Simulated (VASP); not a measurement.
# Hf2SnSe6 (P-31m) in VASP: a series of runs, part 2 of 2

VASP 6.6.1. The steps go on from the part before.

## 3. Single point, PBE

The input, INCAR:

```
SYSTEM = Hf2SnSe6
  PREC = Accurate
  ENCUT = 500
  EDIFF = 1E-6
  ISMEAR = 0
  SIGMA = 0.01
  LREAL = .FALSE.
  LASPH = .TRUE.
  NELM = 120
  ALGO = Normal
  ISIF = 2
  LWAVE = .FALSE.
  LCHARG = .FALSE.
  GGA = PE
  NBANDS = 45
  GGA_COMPAT = .FALSE.
```

The input, KPOINTS:

```
regular mesh
0
G
  6 6 6
  0 0 0
```

The input, POSCAR:

```
Hf2SnSe6
1.0
    6.6105194389      0.0000000000      0.0000000000
   -3.3052597195      5.7248777663      0.0000000000
    0.0000000000      0.0000000000      7.2051010000
Hf Sn Se
2 1 6
Direct
    0.6666666667      0.3333333333      0.0000000000
    0.3333333333      0.6666666667      0.0000000000
    0.0000000000      0.0000000000      0.0000000000
    0.6604310000      0.6604310000      0.2202460000
    0.3395690000      0.0000000000      0.2202460000
    0.0000000000      0.3395690000      0.2202460000
    0.0000000000      0.6604310000      0.7797540000
    0.6604310000      0.0000000000      0.7797540000
    0.3395690000      0.3395690000      0.7797540000
```

Potentials or basis: VASP PAW PBE potentials, release 64 (Hf_pv, Sn_d, Se).

Run with:

```console
> cat potpaw_PBE.64/Hf_pv/POTCAR potpaw_PBE.64/Sn_d/POTCAR potpaw_PBE.64/Se/POTCAR > POTCAR
> mpirun -np 1 vasp_std > vasp.out
```

OUTCAR:

```text
SYSTEM = Hf2SnSe6
   PREC = Accurate
   ENCUT = 500
   EDIFF = 1E-6
   ISMEAR = 0
   LREAL = .FALSE.
   LASPH = .TRUE.
   NELM = 120
   ISIF = 2
   GGA = PE

 ion  position               nearest neighbor table
   1  0.667  0.333  0.000-   6 2.70   8 2.70   7 2.70   5 2.70   9 2.70   4 2.70   2 3.82   2 3.82
                             2 3.82
   2  0.333  0.667  0.000-   7 2.70   5 2.70   6 2.70   8 2.70   4 2.70   9 2.70   1 3.82   1 3.82
                             1 3.82
   3  0.000  0.000  0.000-   4 2.75   9 2.75   8 2.75   5 2.75   6 2.75   7 2.75
   4  0.660  0.660  0.220-   2 2.70   1 2.70   3 2.75
   5  0.340  0.000  0.220-   2 2.70   1 2.70   3 2.75
   6  0.000  0.340  0.220-   1 2.70   2 2.70   3 2.75
   7  0.000  0.660  0.780-   2 2.70   1 2.70   3 2.75
   8  0.660  0.000  0.780-   1 2.70   2 2.70   3 2.75
   9  0.340  0.340  0.780-   1 2.70   2 2.70   3 2.75

  LATTYP: Found a hexagonal cell.
 ALAT       =     6.6105194389
 C/A-ratio  =     1.0899447565

  Lattice vectors:

 A1 = (   6.6105194389,   0.0000000000,   0.0000000000)
 A2 = (  -3.3052597195,   5.7248777663,   0.0000000000)
 A3 = (   0.0000000000,   0.0000000000,   7.2051010000)

Analysis of symmetry for initial positions (statically):
=====================================================================
 Subroutine PRICEL returns:
 Original cell was already a primitive cell.

 Routine SETGRP: Setting up the symmetry group for a
 hexagonal supercell.

 Subroutine GETGRP returns: Found 12 space group operations
 (whereof 12 operations were pure point group operations)
 out of a pool of 24 trial point group operations.

The static configuration has the point symmetry D_3d.

Analysis of symmetry for dynamics (positions and initial velocities):
=====================================================================
 Subroutine PRICEL returns:
 Original cell was already a primitive cell.

[... 141 lines left out ...]
     AMIX_MAG =   1.60;   BMIX_MAG =  1.00
  volume/ion in A,a.u.               =      30.30       204.45
  Fermi-wavevector in a.u.,A,eV,Ry     =   1.040464  1.966191 14.729184  1.082564
  Thomas-Fermi vector in A             =   2.175040
   LORBIT       =      0    0 simple, 1 ext, 2 COOP (PROOUT), +10 PAW based schemes
   GGA     = PE    functional components
   LHFCALC =     F    Hartree Fock is set to
   AEXX    =    0.0000 exact exchange contribution
   IVDW    =     0    specifies the selected vdW correction
   LEPSILON=     F    determine dielectric tensor
   LRPA    =     F    only Hartree local field effects (RPA)
 non-spin polarized calculation
 Gauss-broadening in eV      SIGMA  =   0.01
  energy-cutoff  :      500.00
  volume of cell :      272.67
 maximum number of plane-waves:      6937
   NGX = 25   NGY = 25   NGZ = 27

 number of electron      70.0000012 magnetization

 Free energy of the ion-electron system (eV)
  ---------------------------------------------------
  ext. energy  EPLUGINS =         0.00000000
  ---------------------------------------------------
  free energy    TOTEN  =       -53.38307243 eV

  energy without entropy =      -53.38307243  energy(sigma->0) =      -53.38307243

 E-fermi :   1.9287     XC(G=0):  -8.5065

 val. band max:        1.8756172419   @ k =   0.0000   0.0000   0.0000
 cond. band min:       2.0275701543   @ k =  -0.3333  -0.3333   0.1667
 fundamental gap:      0.1519529124
 Fermi energy:         1.9286613796

 k-point     1 :       0.0000    0.0000    0.0000
  band No.  band energies     occupation
      1     -29.3012      2.00000
      2     -29.3012      2.00000
      3     -29.2520      2.00000
      4     -29.2520      2.00000
      5     -29.2435      2.00000
      6     -29.2265      2.00000
[... 1141 lines left out ...]
     44       6.2548      0.00000
     45       6.3691      0.00000

 [... further k-points ...]
[... 5 lines left out ...]
  --------------------------------------------------------------------------------------
  -------------------------------------------------------------------------------------
  Total       -0.2501240     -0.2501240     -0.2733254      0.0000000     -0.0000000      0.0000000
  in kB       -1.4696843     -1.4696843     -1.6060115      0.0000000     -0.0000000      0.0000000
  external PRESSURE =      -1.5151267 kB  Pullay stress =       0.0000000 kB

 VOLUME and BASIS-vectors are now :
 -----------------------------------------------------------------------------
  energy-cutoff  :      500.00
  volume of cell :      272.67
      direct lattice vectors                 reciprocal lattice vectors
     6.610519439  0.000000000  0.000000000     0.151274043  0.087338109  0.000000000
    -3.305259719  5.724877766  0.000000000     0.000000000  0.174676219  0.000000000
     0.000000000  0.000000000  7.205101000     0.000000000  0.000000000  0.138790560

 POSITION                                       TOTAL-FORCE (eV/Angst)
 -----------------------------------------------------------------------------------
      3.30526      1.90829      0.00000        -0.000000     -0.000000      0.000000
     -0.00000      3.81659      0.00000        -0.000000      0.000000     -0.000000
      0.00000      0.00000      0.00000        -0.000000      0.000000      0.000000
      2.18290      3.78089      1.58689        -0.011568     -0.020036     -0.027519
      2.24473      0.00000      1.58689         0.023135     -0.000000     -0.027519
     -1.12236      1.94399      1.58689        -0.011568      0.020036     -0.027519
     -2.18290      3.78089      5.61821         0.011568     -0.020036      0.027519
      4.36579      0.00000      5.61821        -0.023135      0.000000      0.027519
      1.12236      1.94399      5.61821         0.011568      0.020036      0.027519
 -----------------------------------------------------------------------------------
    total drift:                               -0.000000      0.000000      0.000000

  FREE ENERGIE OF THE ION-ELECTRON SYSTEM (eV)
  ---------------------------------------------------
  free  energy   TOTEN  =       -53.3830724268 eV

  energy  without entropy=      -53.3830724268  energy(sigma->0) =      -53.38307243
```

stdout:

```text
POSCAR found type information on POSCAR HfSnSe
 POSCAR found :  3 types and       9 ions
 scaLAPACK will be used
 LDA part: xc-table for (Slater+PW92), standard interpolation
 POSCAR, INCAR and KPOINTS ok, starting setup
 FFT: planning ... GRIDC
 FFT: planning ... GRID_SOFT
 FFT: planning ... GRID
 WAVECAR not read
 entering main loop
```

Wall time 10 min (1 thread of Oxide Virtual Turin-like, shared host); peak memory 0.53 GiB.

What came out:

- Free energy: -53.3831 eV
- Pressure: -0.2 GPa
- Largest force: 0.036 eV/Å
- Band gap on the k mesh: 0.15 eV (least direct gap 0.52 eV)

Forces in eV/Å, atoms in the order of the input:
```
Hf   0.000  0.000  0.000
Hf   0.000  0.000  0.000
Sn   0.000  0.000  0.000
Se  -0.012 -0.020 -0.028
Se   0.023  0.000 -0.028
Se  -0.012  0.020 -0.028
Se   0.012 -0.020  0.028
Se  -0.023  0.000  0.028
Se   0.012  0.020  0.028
```

Levels at points of the mesh, in eV from the valence-band top:
```tsv
k point	band 32	band 33	band 34	band 35	band 36	band 37	band 38	band 39
(0.00, 0.00, 0.00)	-0.89	-0.52	0.00	0.00	0.52	2.27	2.27	2.32
(0.50, 0.00, 0.00)	-1.07	-1.00	-0.53	-0.41	0.36	1.82	1.95	2.29
(0.00, 0.00, 0.50)	-0.73	-0.73	-0.03	-0.03	0.66	2.22	2.22	2.36
(0.50, 0.00, 0.50)	-1.10	-1.10	-0.76	-0.50	0.44	1.88	1.91	2.14
```

Caveat: semilocal functionals underestimate gaps, and a narrow one can read as zero; spin-orbit coupling is left out, which moves the levels of the heavy elements; this functional lacks dispersion, which binds layers or chains, so the pressure and a relaxed spacing across them are unreliable. A k mesh can miss the band edges.
